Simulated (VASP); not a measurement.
ZnCdO, 6 atoms in the cell. It takes space group P4_2/mmc (No. 131, tetragonal). Conventional cell: a = 3.500 Å, b = 3.500 Å, c = 10.724 Å, α = 90.00°, β = 90.00°, γ = 90.00°. Within 2.3 Å of Zn (site symmetry mmm) lie 2 O at 1.75 Å. Cd (site symmetry -4m2) has 4 O at 3.20 Å and 4 Cd at 3.50 Å and 8 Zn at 3.65 Å within 4.2 Å. O (site symmetry mmm) has 2 Zn at 1.75 Å within 2.3 Å. The cell was generated, and may not be a known phase.

| Property | Result |
| --- | --- |
| Program | VASP 6.6.1 |
| Task | single point |
| Functional | PBE |
| Potentials or basis | VASP PAW PBE potentials, release 64 (Zn, Cd_sv_GW, O) |
| Cutoff | 700 eV |
| k mesh | 10 × 10 × 4 |
| Occupations | gaussian, width 0.1 eV |
| Spin | no spin polarisation |
| Dipole correction | no |
| Further INCAR settings | ALGO = Normal; EDIFF = 1e-06; NBANDS = 47 |

Potentials or basis: VASP PAW PBE potentials, release 64 (Zn, Cd_sv_GW, O).

Launch:

```console
$ cat potpaw_PBE.64/Zn/POTCAR potpaw_PBE.64/Cd_sv_GW/POTCAR potpaw_PBE.64/O/POTCAR > POTCAR
$ mpirun -np 1 vasp_std > vasp.out
```

Hardware: 1 thread of Intel(R) Xeon(R) 6975P-C (Granite Rapids), with other jobs on the host.

Problem. How long does it take, and how much memory?

Solution. Run time: 12 min on 1 thread of Intel(R) Xeon(R) 6975P-C (Granite Rapids) (shared host), peak memory 0.67 GiB. Counts: scf iterations 15, k points 63.
